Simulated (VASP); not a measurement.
# Si (I4/mmm) in VASP: a series of runs

Si is run at these levels: PBEsol; tasks: single point.

Everything below comes from runs of VASP 6.6.1. Logs are shortened: lines on timing, memory, paths and dates and some standing lists are left out, and cuts for length are marked.

### 1 The cell of the first run

The structure is tetragonal, space group I4/mmm (No. 139). The conventional cell has a = 6.469 Å, b = 6.469 Å, c = 4.049 Å, α = 90.00°, β = 90.00°, γ = 90.00°. Si (site symmetry m2m) has 4 Si at 2.31 to 2.41 Å within 3.1 Å.

### 2 Single point, PBEsol (21.18 Å³/atom)

INCAR

```
SYSTEM = Si
PREC = Accurate ; ENCUT = 520
EDIFF = 1E-7 ; ISMEAR = 0
SIGMA = 0.03 ; LREAL = .FALSE.
LASPH = .TRUE. ; NELM = 60
ALGO = Normal ; ISIF = 2
LWAVE = .FALSE. ; LCHARG = .FALSE.
GGA = PS ; NBANDS = 16
```

KPOINTS

```
Automatic mesh
0
G
  12 12 12
  0 0 0
```

POSCAR

```
Si
1.0
   -3.2343132735      3.2343132735      2.0243566779
    3.2343132735     -3.2343132735      2.0243566779
    3.2343132735      3.2343132735     -2.0243566779
Si
4
Direct
    0.1787304307      0.1787304307      0.3574608614
    0.8212695693      0.8212695693      0.6425391386
    0.1787304307      0.8212695693      0.0000000000
    0.8212695693      0.1787304307      0.0000000000
```

Potentials or basis: VASP PAW PBE potentials, release 64 (Si).

Command:

```
$ cat potpaw_PBE.64/Si/POTCAR > POTCAR
$ mpirun -np 1 vasp_std > vasp.out
```

OUTCAR:

```text
SYSTEM = Si
   PREC = Accurate
   ENCUT = 520
   EDIFF = 1E-7
   ISMEAR = 0
   LREAL = .FALSE.
   LASPH = .TRUE.
   NELM = 60
   ISIF = 2
   GGA = PS

 ion  position               nearest neighbor table
   1  0.179  0.179  0.357-   3 2.31   4 2.31   2 2.41   2 2.41
   2  0.821  0.821  0.643-   3 2.31   4 2.31   1 2.41   1 2.41
   3  0.179  0.821  0.000-   1 2.31   2 2.31   4 2.41   4 2.41
   4  0.821  0.179  0.000-   1 2.31   2 2.31   3 2.41   3 2.41

  LATTYP: Found a body centered tetragonal cell.
 ALAT       =     6.4686265470
 C/A-ratio  =     0.6259000000

  Lattice vectors:

 A1 = (  -3.2343132735,   3.2343132735,   2.0243566779)
 A2 = (   3.2343132735,  -3.2343132735,   2.0243566779)
 A3 = (   3.2343132735,   3.2343132735,  -2.0243566779)

Analysis of symmetry for initial positions (statically):
=====================================================================
 Subroutine PRICEL returns:
 Original cell was already a primitive cell.

 Routine SETGRP: Setting up the symmetry group for a
 body centered tetragonal supercell.

 Subroutine GETGRP returns: Found 16 space group operations
 (whereof 16 operations were pure point group operations)
 out of a pool of 16 trial point group operations.

The static configuration has the point symmetry D_4h.

Analysis of symmetry for dynamics (positions and initial velocities):
=====================================================================
 Subroutine PRICEL returns:
 Original cell was already a primitive cell.

 Routine SETGRP: Setting up the symmetry group for a
 body centered tetragonal supercell.

 Subroutine GETGRP returns: Found 16 space group operations
 (whereof 16 operations were pure point group operations)
 out of a pool of 16 trial point group operations.

The dynamic configuration has the point symmetry D_4h.

 Subroutine INISYM returns: Found 16 space group operations
 (whereof 16 operations are pure point group operations),
 and found     1 'primitive' translations

----------------------------------------------------------------------------------------

                                     Primitive cell

  volume of cell :      84.7054

  direct lattice vectors                    reciprocal lattice vectors
    -3.234313274  3.234313274  2.024356678     0.000000000  0.154592322  0.246992047
     3.234313274 -3.234313274  2.024356678     0.154592322  0.000000000  0.246992047
     3.234313274  3.234313274 -2.024356678     0.154592322  0.154592322  0.000000000

  length of vectors
     5.001958083  5.001958083  5.001958083     0.291382665  0.291382665  0.218626559

  position of ions in fractional coordinates (direct lattice)
     0.178730431  0.178730431  0.357460861
     0.821269569  0.821269569  0.642539139
     0.178730431  0.821269569  0.000000000
     0.821269569  0.178730431  0.000000000

  ion indices of the primitive-cell ions
   primitive index   ion index
                 1           1
                 2           2
                 3           3
                 4           4

----------------------------------------------------------------------------------------

 KPOINTS: Automatic mesh

Automatic generation of k-mesh.
 Grid dimensions read from file:
 generate k-points for:   12   12   12

 Generating k-lattice:

  Cartesian coordinates                     Fractional coordinates (reciprocal lattice)
     0.000000000  0.012882694  0.020582671     0.083333333  0.000000000  0.000000000
     0.012882694  0.000000000  0.020582671     0.000000000  0.083333333  0.000000000
     0.012882694  0.012882694  0.000000000     0.000000000  0.000000000  0.083333333

  Length of vectors
     0.024281889  0.024281889  0.018218880

  Shift w.r.t. Gamma in fractional coordinates (k-lattice)
     0.000000000  0.000000000  0.000000000

 Subroutine IBZKPT returns following result:
 ===========================================

 Found    163 irreducible k-points:

 Following reciprocal coordinates:
            Coordinates               Weight
  0.000000  0.000000  0.000000      1.000000
  0.083333  0.000000  0.000000      8.000000
  0.166667  0.000000  0.000000      8.000000
  0.250000  0.000000  0.000000      8.000000
  0.333333  0.000000  0.000000      8.000000
  0.416667  0.000000  0.000000      8.000000
[... 16 lines left out ...]
  0.500000  0.166667  0.000000     16.000000
 -0.416667  0.166667  0.000000     16.000000
 [... further k-points ...]
   k-points           NKPTS =    163   k-points in BZ     NKDIM =    163   number of bands    NBANDS=     16
   number of dos      NEDOS =    301   number of ions     NIONS =      4
   total plane-waves  NPLWV =  64000
   dimension x,y,z NGX =    40 NGY =   40 NGZ =   40
   dimension x,y,z NGXF=    80 NGYF=   80 NGZF=   80
   ions per type =               4
   NGX,Y,Z   is equivalent  to a cutoff of  13.29, 13.29, 13.29 a.u.
   NGXF,Y,Z  is equivalent  to a cutoff of  26.59, 26.59, 26.59 a.u.
 SYSTEM =  Si
   PREC   = accura    normal or accurate (medium, high low for compatibility)
   ISTART =      0    job   : 0-new  1-cont  2-samecut
   ICHARG =      2    charge: 1-file 2-atom 10-const
   ISPIN  =      1    spin polarized calculation?
   LNONCOLLINEAR =      F non collinear calculations
   LSORBIT =      F    spin-orbit coupling
   LASPH  =      T    aspherical Exc in radial PAW
   ENCUT  =  520.0 eV  38.22 Ry    6.18 a.u.   9.30  9.30  9.30*2*pi/ulx,y,z
   NELM   =     60;   NELMIN=  2; NELMDL= -5     # of ELM steps
   EDIFF  = 0.1E-06   stopping-criterion for ELM
   LREAL  =      F    real-space projection
   EDIFFG = 0.1E-05   stopping-criterion for IOM
   NSW    =      0    number of steps for IOM
   IBRION =     -1    ionic relax: 0-MD 1-quasi-New 2-CG
   NFREE  =      0    steps in history (QN), initial steepest desc. (CG)
   ISIF   =      2    stress and relaxation
   ISYM   =      2    0-nonsym 1-usesym 2-fastsym
   POTIM  = 0.5000    time-step for ionic-motion
   TEBEG  =    0.0;   TEEND  =   0.0 temperature during run
   PSTRESS=    0.0 pullay stress
   NELECT =      16.0000    total number of electrons
   NUPDOWN=      -1.0000    fix difference up-down
   EMIN   =  10.00;   EMAX   =-10.00  energy-range for DOS
   EFERMI =   0.00;   METHOD = LEGACY
   ISMEAR =     0;   SIGMA  =   0.03  broadening in eV -4-tet -1-fermi 0-gaus
   EFERMI_NEDOS =   21; number of points for ismear=-14 and -15
   IALGO  =     38    algorithm
   IMIX   =      4    mixing-type and parameters
     AMIX     =   0.40;   BMIX     =  1.00
     AMIX_MAG =   1.60;   BMIX_MAG =  1.00
  volume/ion in A,a.u.               =      21.18       142.91
  Fermi-wavevector in a.u.,A,eV,Ry     =   0.939315  1.775047 12.004584  0.882312
  Thomas-Fermi vector in A             =   2.066614
   LORBIT       =      0    0 simple, 1 ext, 2 COOP (PROOUT), +10 PAW based schemes
   GGA     = PS    functional components
   LHFCALC =     F    Hartree Fock is set to
   AEXX    =    0.0000 exact exchange contribution
   IVDW    =     0    specifies the selected vdW correction
   LEPSILON=     F    determine dielectric tensor
   LRPA    =     F    only Hartree local field effects (RPA)
 non-spin polarized calculation
 Gauss-broadening in eV      SIGMA  =   0.03
  energy-cutoff  :      520.00
  volume of cell :       84.71
 maximum number of plane-waves:      2300
 NGX is ok and might be reduce to    40

 number of electron      16.0000000 magnetization

 Free energy of the ion-electron system (eV)
  ---------------------------------------------------
  ext. energy  EPLUGINS =         0.00000000
  ---------------------------------------------------
  free energy    TOTEN  =       -22.34902672 eV

  energy without entropy =      -22.34884556  energy(sigma->0) =      -22.34893614

 E-fermi :   5.3569     XC(G=0):  -9.2609

 val. band max:        5.3363775167   @ k =  -0.4167   0.4167   0.3333
 cond. band min:       5.3742992307   @ k =  -0.4167   0.5000   0.4167
 fundamental gap:      0.0379217139
 Fermi energy:         5.3568682879

 k-point     1 :       0.0000    0.0000    0.0000
  band No.  band energies     occupation
      1      -6.6921      2.00000
      2      -1.7876      2.00000
      3      -0.1541      2.00000
      4      -0.1541      2.00000
      5       1.5647      2.00000
      6       3.6534      2.00000
[... 8 lines left out ...]
     15      10.1702      0.00000
     16      12.1655      0.00000

 k-point     2 :       0.0833    0.0000    0.0000
  band No.  band energies     occupation
      1      -6.6221      2.00000
      2      -1.8539      2.00000
      3      -0.2897      2.00000
      4      -0.0220      2.00000
      5       1.6344      2.00000
      6       3.2646      2.00000
[... 8 lines left out ...]
     15      10.0043      0.00000
     16      12.4730      0.00000

 k-point     3 :       0.1667    0.0000    0.0000
  band No.  band energies     occupation
      1      -6.4154      2.00000
      2      -1.9794      2.00000
      3      -0.6584      2.00000
      4       0.2218      2.00000
      5       1.7563      2.00000
      6       2.5098      2.00000
[... 8 lines left out ...]
     15      10.3690      0.00000
     16      13.2172      0.00000

 k-point     4 :       0.2500    0.0000    0.0000
  band No.  band energies     occupation
      1      -6.0830      2.00000
      2      -2.0691      2.00000
      3      -1.2174      2.00000
      4       0.2532      2.00000
      5       1.6960      2.00000
      6       1.9771      2.00000
[... 8 lines left out ...]
     15      11.5144      0.00000
     16      11.5382      0.00000

 k-point     5 :       0.3333    0.0000    0.0000
  band No.  band energies     occupation
      1      -5.6538      2.00000
      2      -2.0900      2.00000
      3      -1.9031      2.00000
      4      -0.0121      2.00000
      5       1.3346      2.00000
      6       1.9194      2.00000
[... 8 lines left out ...]
     15      11.5403      0.00000
     16      11.6754      0.00000

 k-point     6 :       0.4167    0.0000    0.0000
  band No.  band energies     occupation
      1      -5.2094      2.00000
      2      -2.5519      2.00000
      3      -2.0600      2.00000
      4      -0.3131      2.00000
      5       1.1279      2.00000
      6       1.8964      2.00000
[... 8 lines left out ...]
     15      11.6096      0.00000
     16      12.3890      0.00000
[... 267 lines left out ...]
 k-point    21 :       0.3333    0.1667    0.0000
  band No.  band energies     occupation
      1      -4.9928      2.00000
      2      -2.6675      2.00000
      3      -2.2482      2.00000
      4      -0.5218      2.00000
      5       1.0306      2.00000
      6       2.5142      2.00000
[... 8 lines left out ...]
     15      12.2541      0.00000
     16      13.7240      0.00000

 k-point    22 :       0.4167    0.1667    0.0000
  band No.  band energies     occupation
      1      -4.9534      2.00000
      2      -2.9038      2.00000
      3      -2.3705      2.00000
      4      -0.2316      2.00000
      5       1.0133      2.00000
      6       2.6870      2.00000
[... 8 lines left out ...]
     15      12.2406      0.00000
     16      12.6472      0.00000

 k-point    23 :       0.5000    0.1667    0.0000
  band No.  band energies     occupation
      1      -5.2867      2.00000
      2      -3.0147      2.00000
      3      -2.0173      2.00000
      4       0.1624      2.00000
      5       1.1481      2.00000
      6       2.6522      2.00000
[... 8 lines left out ...]
     15      11.7723      0.00000
     16      11.9418      0.00000

 k-point    24 :      -0.4167    0.1667    0.0000
  band No.  band energies     occupation
      1      -5.7239      2.00000
      2      -3.0632      2.00000
      3      -1.4264      2.00000
      4       0.5491      2.00000
      5       1.5061      2.00000
      6       2.6736      2.00000
[... 8 lines left out ...]
     15      11.3387      0.00000
     16      11.4528      0.00000

 [... further k-points ...]

------------------------ aborting loop because EDIFF is reached ----------------------------------------

  FORCE on cell =-STRESS in cart. coord.  units (eV):
  Direction    XX          YY          ZZ          XY          YZ          ZX
  --------------------------------------------------------------------------------------
  -------------------------------------------------------------------------------------
  Total        2.6074549      2.6074549     -4.5688391      0.0000000      0.0000000      0.0000000
  in kB       49.3192199     49.3192199    -86.4182066      0.0000000      0.0000000      0.0000000
  external PRESSURE =       4.0734111 kB  Pullay stress =       0.0000000 kB

 VOLUME and BASIS-vectors are now :
 -----------------------------------------------------------------------------
  energy-cutoff  :      520.00
  volume of cell :       84.71
      direct lattice vectors                 reciprocal lattice vectors
    -3.234313274  3.234313274  2.024356678     0.000000000  0.154592322  0.246992047
     3.234313274 -3.234313274  2.024356678     0.154592322  0.000000000  0.246992047
     3.234313274  3.234313274 -2.024356678     0.154592322  0.154592322  0.000000000

 POSITION                                       TOTAL-FORCE (eV/Angst)
 -----------------------------------------------------------------------------------
      1.15614      1.15614      0.00000         0.708187      0.708187      0.000000
      2.07817      2.07817      2.02436        -0.708187     -0.708187     -0.000000
      2.07817     -2.07817      2.02436        -0.708187      0.708187      0.000000
     -2.07817      2.07817      2.02436         0.708187     -0.708187      0.000000
 -----------------------------------------------------------------------------------
    total drift:                               -0.000000     -0.000000      0.000000

  FREE ENERGIE OF THE ION-ELECTRON SYSTEM (eV)
  ---------------------------------------------------
  free  energy   TOTEN  =       -22.3490267229 eV

  energy  without entropy=      -22.3488455637  energy(sigma->0) =      -22.34893614
```

Wall time 6.1 min (1 thread of Intel Xeon 8259CL, shared host); peak memory 0.33 GiB.

What came out:

```
Free energy            : -22.3490 eV
Pressure               : 0.4 GPa
Largest force          : 1.002 eV/Å
Band gap on the k mesh : zero (bands 8 and 9 overlap by 0.22 eV)
```

Forces in eV/Å, atoms in the order of the input:
```
Si   0.708  0.708  0.000
Si  -0.708 -0.708  0.000
Si  -0.708  0.708  0.000
Si   0.708 -0.708  0.000
```

Levels at points of the mesh, in eV from the Fermi level:
```
           k point  band 4  band 5  band 6  band 7  band 8  band 9  band 10  band 11  band 12  band 13
(0.00, 0.00, 0.00)   -5.51   -3.79   -1.70   -1.70   -0.67    0.81     1.40     1.40     2.64     2.64
(0.50, 0.00, 0.00)   -5.80   -4.29   -3.47   -2.41   -1.06    0.96     2.78     3.21     3.61     4.66
(0.50, 0.50, 0.00)   -4.93   -2.67   -2.38   -1.89   -1.44    1.02     1.42     2.06     4.12     4.38
(0.50, 0.50, 0.50)   -4.99   -3.43   -0.38   -0.18    0.20    0.20     2.81     4.14     4.14     4.38
```

Caveat: the stress differs along the axes, from -9 to 5 GPa; semilocal functionals underestimate gaps, and a narrow one can read as zero; the PAW data sets were made with another functional, which shifts forces and pressure a little.

### 3 Single point, PBEsol (21.74 Å³/atom)

This run uses another cell than the first one, of 21.74 Å³/atom.

INCAR

```
  ALGO = Normal
  EDIFF = 1E-6
  ENCUT = 520
  GGA = PS
  ISIF = 2
  ISMEAR = 0
  LASPH = True
  LCHARG = False
  LREAL = False
  LWAVE = False
  NBANDS = 16
  NELM = 100
  PREC = Accurate
  SIGMA = 0.03
```

KPOINTS

```
k-points
0
Gamma
  12 12 12
```

POSCAR

```
Si
1.0
   -3.3068932935      3.3068932935      1.9881042481
    3.3068932935     -3.3068932935      1.9881042481
    3.3068932935      3.3068932935     -1.9881042481
Si
4
Direct
    0.1787304307      0.1787304307      0.3574608614
    0.8212695693      0.8212695693      0.6425391386
    0.1787304307      0.8212695693      0.0000000000
    0.8212695693      0.1787304307      0.0000000000
```

Potentials or basis: VASP PAW PBE potentials, release 64 (Si).

Command:

```
$ cat potpaw_PBE.64/Si/POTCAR > POTCAR
$ mpirun -np 1 vasp_std > vasp.out
```

Wall time 5.6 min (1 thread of Intel Xeon 8259CL, shared host); peak memory 0.34 GiB.

It converged, with:

```
Free energy            : -22.4821 eV
Pressure               : -2.0 GPa
Largest force          : 0.393 eV/Å
Band gap on the k mesh : zero (bands 8 and 9 overlap by 0.05 eV)
```

Forces on the atoms (eV/Å):
```
Si   0.278  0.278  0.000
Si  -0.278 -0.278  0.000
Si  -0.278  0.278  0.000
Si   0.278 -0.278  0.000
```

Stress tensor (GPa, compression positive):
```
 0.20  0.00  0.00
 0.00  0.20  0.00
 0.00  0.00 -6.48
```

Levels at points of the mesh, in eV from the Fermi level:
| k point | band 6 | band 7 | band 8 | band 9 | band 10 | band 11 |
| --- | --- | --- | --- | --- | --- | --- |
| (0.00, 0.00, 0.00) | -1.63 | -1.63 | -0.64 | 1.06 | 1.43 | 1.43 |
| (0.50, 0.00, 0.00) | -3.47 | -2.40 | -1.28 | 0.83 | 2.45 | 3.03 |
| (0.50, 0.50, 0.00) | -2.21 | -1.78 | -1.69 | 1.20 | 1.57 | 1.92 |
| (0.50, 0.50, 0.50) | -0.27 | -0.08 | 0.05 | 0.05 | 2.73 | 3.80 |

Caveat: the stress differs along the axes, from -6 to 0 GPa; semilocal functionals underestimate gaps, and a narrow one can read as zero; the PAW data sets were made with another functional, which shifts forces and pressure a little.

The gap in the log of VASP goes by the Fermi energy; the results here count the filled bands.